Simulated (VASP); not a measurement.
Input of a VASP 6.6.1 run:

File INCAR:

```
SYSTEM = LiTe36Mo18
PREC = Accurate
ENCUT = 520
EDIFF = 1E-6
ISMEAR = -1
SIGMA = 0.01
LREAL = Auto
LASPH = .True.
NELM = 80
ALGO = Normal
ISIF = 2
LWAVE = .False.
LCHARG = .False.
GGA = PE
NBANDS = 268
NELECT = 470.0
```

KPOINTS

```
Automatic mesh
0
Gamma
  1 1 1
  0 0 0
```

POSCAR

```
LiTe36Mo18
1.0
   10.4191193500      0.0000000000      0.0000000000
   -5.2095596700      9.0232220400      0.0000000000
    0.0000000000      0.0000000000     13.7729284500
Te Mo Li
36 18 1
Direct
    0.1115620243      0.2225207350      0.6167364501
    0.2226474417      0.1114935436      0.1199094300
    0.2221987487      0.1119162308      0.3828490084
    0.1111641649      0.2229500716      0.8796504711
    0.1115676460      0.5565719183      0.6166884574
    0.2228700647      0.4451857643      0.1200903647
    0.2213646312      0.4444317099      0.3824970136
    0.1111710374      0.5557426136      0.8796935266
    0.1124232778      0.8899774343      0.6170548283
    0.2226615218      0.7787026595      0.1198883016
    0.2221987598      0.7778257001      0.3828726780
    0.1109587750      0.8892534135      0.8794932787
    0.4441039652      0.2216469894      0.6170126441
    0.5554333521      0.1114743709      0.1199345518
    0.5562928375      0.1119143467      0.3828604076
    0.4448540540      0.2231625234      0.8795081630
    0.4436542454      0.5555917806      0.6166398113
    0.5542066745      0.4417710195      0.1237412948
    0.5553049946      0.4439732262      0.3829709868
    0.4414685974      0.5544670161      0.8757883295
    0.4441300888      0.8899693440      0.6170861216
    0.5541551770      0.7799290507      0.1237814461
    0.5552728204      0.7788248997      0.3829513832
    0.4448671856      0.8892349057      0.8794675761
    0.7775036273      0.2225215107      0.6167260674
    0.8889004996      0.1112472901      0.1200696719
    0.8896666349      0.1127423215      0.3825373826
    0.7783281265      0.2229249143      0.8796793684
    0.7785447542      0.5556085152      0.6166702333
    0.8889329292      0.4451706920      0.1200923250
    0.8896973711      0.4444533208      0.3825174159
    0.7796021879      0.5544981580      0.8757807059
    0.7785170610      0.8904489953      0.6166176664
    0.8923463364      0.7799327079      0.1237908123
    0.8901648764      0.7788332116      0.3829189282
    0.7796272334      0.8926791299      0.8758447446
    0.1114367751      0.2226038538      0.2509847497
    0.2223598224      0.1118005293      0.7485595411
    0.1115110121      0.5564127734      0.2509879444
    0.2203780648      0.4439930639      0.7477700939
    0.1134494863      0.8904755934      0.2517870482
    0.2222668431      0.7780010255      0.7485685443
    0.4436714100      0.2207596124      0.2518056354
    0.5560352202      0.1118367691      0.7485752240
    0.4434818438      0.5554610069      0.2526436562
    0.5551049498      0.4436683462      0.7469126147
    0.4436190445      0.8904441190      0.2518188498
    0.5552186724      0.7789392712      0.7469502247
    0.7777752292      0.2226230266      0.2510123401
    0.8900892679      0.1136707038      0.7477894071
    0.7786060675      0.5554449373      0.2526395176
    0.8901861536      0.4439420844      0.7477911497
    0.7786251163      0.8906973545      0.2526521511
    0.8903643448      0.7790069854      0.7469533467
    0.6669227169      0.6672566599     -0.0002029343
```

Potentials or basis: VASP PAW PBE potentials, release 64 (Te, Mo_sv, Li_sv).

The run is started by

```bash
$ cat potpaw_PBE.64/Te/POTCAR potpaw_PBE.64/Mo_sv/POTCAR potpaw_PBE.64/Li_sv/POTCAR > POTCAR
$ mpirun -np 1 vasp_gam > vasp.out
```

Problem. Predict the largest force.

Solution. 0.013 eV/Å.

Forces in eV/Å, atoms in the order of the input:
```
Te  -0.001  0.008 -0.007
Te   0.005  0.002 -0.010
Te   0.006  0.003  0.007
Te  -0.001  0.003  0.009
Te  -0.003  0.002 -0.011
Te   0.000  0.000 -0.008
Te   0.001 -0.002  0.011
Te   0.003  0.000  0.008
Te   0.003 -0.005 -0.007
Te   0.001 -0.003 -0.008
Te  -0.001  0.001  0.012
Te   0.004 -0.002  0.007
Te  -0.001  0.000 -0.011
Te   0.000  0.002 -0.006
Te   0.001  0.000  0.011
Te   0.002 -0.002  0.011
Te   0.000  0.000 -0.012
Te   0.000 -0.005 -0.010
Te  -0.002 -0.001  0.010
Te  -0.005 -0.002  0.011
Te   0.001  0.002 -0.013
Te  -0.004  0.002 -0.009
Te   0.000  0.000  0.008
Te   0.000 -0.003  0.010
Te   0.002 -0.003 -0.011
Te  -0.005  0.003 -0.012
Te  -0.008 -0.003  0.007
Te  -0.005  0.002  0.008
Te   0.000  0.001 -0.011
Te  -0.001  0.000 -0.010
Te   0.000  0.001  0.013
Te   0.006  0.000  0.012
Te  -0.002  0.001 -0.007
Te   0.005  0.002 -0.008
Te  -0.001 -0.002  0.004
Te   0.000  0.006  0.011
Mo   0.000  0.000  0.005
Mo  -0.002 -0.001 -0.001
Mo   0.000 -0.002  0.004
Mo   0.002  0.000  0.003
Mo  -0.001 -0.002  0.000
Mo   0.000  0.000 -0.002
Mo   0.000 -0.001 -0.002
Mo   0.001 -0.002 -0.004
Mo  -0.001  0.001  0.002
Mo   0.002  0.004  0.000
Mo   0.002  0.000 -0.003
Mo  -0.001  0.001 -0.005
Mo  -0.001  0.000  0.002
Mo   0.001  0.000  0.000
Mo   0.000  0.001  0.002
Mo  -0.001  0.002  0.002
Mo   0.001 -0.002  0.000
Mo   0.000 -0.002 -0.004
Li   0.000 -0.001  0.000
```

Caveat: the k points lie up to 0.70 Å⁻¹ apart; the cell carries a net charge on a neutralising background, which shifts energy and pressure.

The PBE single point behind this (55 atoms in its input) took 17 min (wall time) on one MPI rank of AMD EPYC 7R13 (Zen 3). The host was shared, so the time is rough.
